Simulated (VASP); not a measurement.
# Fe (Im-3m) in VASP: further runs

Runs on Fe. Level: PBEsol. Tasks: single point.

All numbers are computed with VASP 6.6.1; they aren't measurements. Logs are shortened: lines on timing, memory, paths and dates and some standing lists are left out, and cuts for length are marked.

### 1 The cell of the first run

Symmetry: Im-3m, No. 229, cubic system. The conventional cell has a = 2.886 Å, b = 2.886 Å, c = 2.886 Å, α = 90.00°, β = 90.00°, γ = 90.00°. Within 3.3 Å of Fe (site symmetry m-3m) lie 14 Fe at 2.50 to 2.89 Å.

### 2 Single point, PBEsol

INCAR

```
SYSTEM = Fe
PREC = Accurate
ENCUT = 520
EDIFF = 1E-6
ISMEAR = -1
SIGMA = 0.05
LREAL = .False.
LASPH = .True.
NELM = 80
ALGO = Fast
ISIF = 2
LWAVE = .False.
LCHARG = .False.
GGA = PS
NBANDS = 10
```

KPOINTS

```
Automatic mesh
0
Gamma
  13 13 13
  0 0 0
```

POSCAR

```
Fe
1.0
   -1.4430000000      1.4430000000      1.4430000000
    1.4430000000     -1.4430000000      1.4430000000
    1.4430000000      1.4430000000     -1.4430000000
Fe
1
Direct
    0.0000000000      0.0000000000      0.0000000000
```

Potentials or basis: VASP PAW PBE potentials, release 64 (Fe).

The run is started by

```sh
cat potpaw_PBE.64/Fe/POTCAR > POTCAR
mpirun -np 1 vasp_std > vasp.out
```

OUTCAR:

```text
SYSTEM = Fe
   PREC = Accurate
   ENCUT = 520
   EDIFF = 1E-6
   ISMEAR = -1
   LREAL = .False.
   LASPH = .True.
   NELM = 80
   ISIF = 2
   GGA = PS

 ion  position               nearest neighbor table
   1  0.000  0.000  0.000-

  LATTYP: Found a body centered cubic cell.
 ALAT       =     2.8860000000

  Lattice vectors:

 A1 = (  -1.4430000000,   1.4430000000,   1.4430000000)
 A2 = (   1.4430000000,  -1.4430000000,   1.4430000000)
 A3 = (   1.4430000000,   1.4430000000,  -1.4430000000)

Analysis of symmetry for initial positions (statically):
=====================================================================
 Subroutine PRICEL returns:
 Original cell was already a primitive cell.

 Routine SETGRP: Setting up the symmetry group for a
 body centered cubic supercell.

 Subroutine GETGRP returns: Found 48 space group operations
 (whereof 48 operations were pure point group operations)
 out of a pool of 48 trial point group operations.

The static configuration has the point symmetry O_h .

Analysis of symmetry for dynamics (positions and initial velocities):
=====================================================================
 Subroutine PRICEL returns:
 Original cell was already a primitive cell.

 Routine SETGRP: Setting up the symmetry group for a
 body centered cubic supercell.

 Subroutine GETGRP returns: Found 48 space group operations
 (whereof 48 operations were pure point group operations)
 out of a pool of 48 trial point group operations.

The dynamic configuration has the point symmetry O_h .

 Subroutine INISYM returns: Found 48 space group operations
 (whereof 48 operations are pure point group operations),
 and found     1 'primitive' translations

----------------------------------------------------------------------------------------

                                     Primitive cell

  volume of cell :      12.0187

  direct lattice vectors                    reciprocal lattice vectors
    -1.443000000  1.443000000  1.443000000     0.000000000  0.346500347  0.346500347
     1.443000000 -1.443000000  1.443000000     0.346500347  0.000000000  0.346500347
     1.443000000  1.443000000 -1.443000000     0.346500347  0.346500347  0.000000000

  length of vectors
     2.499349315  2.499349315  2.499349315     0.490025489  0.490025489  0.490025489

[... 75 lines left out ...]
   LASPH  =      T    aspherical Exc in radial PAW
   ENCUT  =  520.0 eV  38.22 Ry    6.18 a.u.   4.65  4.65  4.65*2*pi/ulx,y,z
   NELM   =     80;   NELMIN=  2; NELMDL= -5     # of ELM steps
   EDIFF  = 0.1E-05   stopping-criterion for ELM
   LREAL  =      F    real-space projection
   EDIFFG = 0.1E-04   stopping-criterion for IOM
   NSW    =      0    number of steps for IOM
   IBRION =     -1    ionic relax: 0-MD 1-quasi-New 2-CG
   NFREE  =      0    steps in history (QN), initial steepest desc. (CG)
   ISIF   =      2    stress and relaxation
   ISYM   =      2    0-nonsym 1-usesym 2-fastsym
   POTIM  = 0.5000    time-step for ionic-motion
   TEBEG  =    0.0;   TEEND  =   0.0 temperature during run
   PSTRESS=    0.0 pullay stress
   NELECT =       8.0000    total number of electrons
   NUPDOWN=      -1.0000    fix difference up-down
   EMIN   =  10.00;   EMAX   =-10.00  energy-range for DOS
   EFERMI =   0.00;   METHOD = LEGACY
   ISMEAR =    -1;   SIGMA  =   0.05  broadening in eV -4-tet -1-fermi 0-gaus
   EFERMI_NEDOS =   21; number of points for ismear=-14 and -15
   IALGO  =     68    algorithm
   IMIX   =      4    mixing-type and parameters
     AMIX     =   0.40;   BMIX     =  1.00
     AMIX_MAG =   1.60;   BMIX_MAG =  1.00
  volume/ion in A,a.u.               =      12.02        81.11
  Fermi-wavevector in a.u.,A,eV,Ry     =   1.429394  2.701162 27.798962  2.043166
  Thomas-Fermi vector in A             =   2.549352
   LORBIT       =      0    0 simple, 1 ext, 2 COOP (PROOUT), +10 PAW based schemes
   GGA     = PS    functional components
   LHFCALC =     F    Hartree Fock is set to
   AEXX    =    0.0000 exact exchange contribution
   IVDW    =     0    specifies the selected vdW correction
   LEPSILON=     F    determine dielectric tensor
   LRPA    =     F    only Hartree local field effects (RPA)
 non-spin polarized calculation
 RMM-DIIS sequential band-by-band and
  energy-cutoff  :      520.00
  volume of cell :       12.02
 maximum number of plane-waves:       336
   NGX =  9   NGY =  9   NGZ =  9

 number of electron       7.9999995 magnetization

 Free energy of the ion-electron system (eV)
  ---------------------------------------------------
  ext. energy  EPLUGINS =         0.00000000
  ---------------------------------------------------
  free energy    TOTEN  =        -8.28295917 eV

  energy without entropy =       -8.24815803  energy(sigma->0) =       -8.26555860

 E-fermi :   5.1502     XC(G=0): -13.0048

 val. band max:        5.1483435940   @ k =   0.3077   0.1538   0.0769
 cond. band min:       5.1575540735   @ k =  -0.3077   0.3077   0.2308
 fundamental gap:      0.0092104795
 Fermi energy:         5.1502459959

 k-point     1 :       0.0000    0.0000    0.0000
  band No.  band energies     occupation
      1      -2.9837      2.00000
      2       3.6804      2.00000
      3       3.6804      2.00000
      4       3.6804      2.00000
      5       5.1122      1.36352
      6       5.1122      1.36352
      7      29.4326      0.00000
      8      29.4326      0.00000
      9      29.4326      0.00000
     10      34.3164      0.00000
[... 287 lines left out ...]
 k-point    24 :       0.2308    0.0769    0.0769
  band No.  band energies     occupation
      1       0.4666      2.00000
      2       2.8567      2.00000
      3       3.1548      2.00000
      4       5.0110      1.88365
      5       5.2144      0.43404
      6       5.9411      0.00000
      7      18.1967      0.00000
      8      22.1085      0.00000
      9      23.8382      0.00000
     10      31.1056      0.00000

 [... further k-points ...]
[... 5 lines left out ...]
  --------------------------------------------------------------------------------------
  -------------------------------------------------------------------------------------
  Total       -2.6299720     -2.6299720     -2.6299720     -0.0000000      0.0000000      0.0000000
  in kB     -350.5925859   -350.5925859   -350.5925859     -0.0000000      0.0000000      0.0000000
  external PRESSURE =    -350.5925859 kB  Pullay stress =       0.0000000 kB

 VOLUME and BASIS-vectors are now :
 -----------------------------------------------------------------------------
  energy-cutoff  :      520.00
  volume of cell :       12.02
      direct lattice vectors                 reciprocal lattice vectors
    -1.443000000  1.443000000  1.443000000     0.000000000  0.346500347  0.346500347
     1.443000000 -1.443000000  1.443000000     0.346500347  0.000000000  0.346500347
     1.443000000  1.443000000 -1.443000000     0.346500347  0.346500347  0.000000000

 POSITION                                       TOTAL-FORCE (eV/Angst)
 -----------------------------------------------------------------------------------
      0.00000      0.00000      0.00000         0.000000     -0.000000     -0.000000
 -----------------------------------------------------------------------------------
    total drift:                               -0.000000     -0.000000      0.000000

  FREE ENERGIE OF THE ION-ELECTRON SYSTEM (eV)
  ---------------------------------------------------
  free  energy   TOTEN  =        -8.2829591691 eV

  energy  without entropy=       -8.2481580320  energy(sigma->0) =       -8.26555860
```

Run time: 6.4 s. Hardware: 1 thread of AMD EPYC 9R45 (Zen 5), shared host; peak memory 0.1 GiB.

Results:

| Item | Value |
| --- | --- |
| Free energy | -8.2830 eV |
| Pressure | -35.1 GPa |
| Band gap on the k mesh | zero (band 4 reaches 5.92 eV, above the bottom of band 5 at 4.28 eV) |

Caveat: the PAW data sets were made with another functional, which shifts forces and pressure a little; the run has no spin polarisation. Spin polarisation is off, so any magnetic state and its effect on volume and gap are missing.

### 3 Single point, PBEsol, collinear spin, zero start

INCAR

```
ALGO = Normal
EDIFF = 1E-6
ENCUT = 520
GGA = PS
ISIF = 2
ISMEAR = -1
ISPIN = 2
LASPH = True
LCHARG = False
LMAXMIX = 4
LORBIT = 11
LREAL = False
LWAVE = False
MAGMOM = 0
NBANDS = 14
NELM = 150
NUPDOWN = 0.0
PREC = Accurate
SIGMA = 0.05
```

KPOINTS

```
k-points
0
Gamma
  11 11 11
```

POSCAR is that of step 2.

Potentials or basis: VASP PAW PBE potentials, release 64 (Fe).

The run is started by

```sh
cat potpaw_PBE.64/Fe/POTCAR > POTCAR
mpirun -np 1 vasp_std > vasp.out
```

It took 9.8 s on 1 thread of AMD EPYC 9R45 (Zen 5), shared host; peak memory 0.1 GiB.

It converged, with:

```yaml
Free_energy: -8.2865 eV
Pressure: -34.9 GPa
Net_moment: 0.00 μB per cell
Valence_electrons_inside_the_program's_atomic_spheres: Fe 7.15
```

Caveat: the PAW data sets were made with another functional, which shifts forces and pressure a little; the total moment is fixed, so each spin has its own Fermi level.

### 4 Single point, PBEsol, collinear spin, ferromagnetic start

INCAR

```
PREC = Accurate ; ENCUT = 520
EDIFF = 1E-6 ; ISMEAR = -1
SIGMA = 0.05 ; LREAL = False
LASPH = True ; NELM = 150
ALGO = Normal ; ISIF = 2
LWAVE = False ; LCHARG = False
ISPIN = 2 ; MAGMOM = 0.8
LORBIT = 11 ; NUPDOWN = 0.8
LMAXMIX = 4 ; GGA = PS
NBANDS = 14
```

KPOINTS

```
Automatic mesh
0
Gamma
  11 11 11
```

POSCAR is that of step 3.

The run is started by

```sh
cat potpaw_PBE.64/Fe/POTCAR > POTCAR
mpirun -np 1 vasp_std > vasp.out
```

Run time: 10 s. Hardware: 1 thread of AMD EPYC 9R45 (Zen 5), shared host; peak memory 0.11 GiB.

The run converged. Its results:

- Free energy: -8.4239 eV
- Pressure: -32.4 GPa
- Net moment: 0.80 μB per cell
- Site moments: Fe +0.82 μB
- Valence electrons inside the program's atomic spheres: Fe 7.16

Caveat: the PAW data sets were made with another functional, which shifts forces and pressure a little; the total moment is fixed, so each spin has its own Fermi level.

### 5 Summary

| spin | fixed moment (μB) | k mesh | pressure (GPa) | moment (μB) |
| --- | --- | --- | --- | --- |
| off | - | 13 × 13 × 13 | -35.1 | - |
| collinear, zero start | 0.0 | 11 × 11 × 11 | -34.9 | 0.00 |
| collinear, ferromagnetic start | 0.8 | 11 × 11 × 11 | -32.4 | 0.80 |

Alike in all rows: task single point; level PBEsol; potentials or basis VASP PAW PBE potentials, release 64 (Fe); cell as given; cutoff (eV) 520; smearing fermi-dirac 0.05 eV.

Caveats: the PAW data sets were made with another functional, which shifts forces and pressure a little; the total moment is fixed, so each spin has its own Fermi level (some runs).

Total energies depend on the potentials used, so only differences within one code and one set of settings carry meaning.
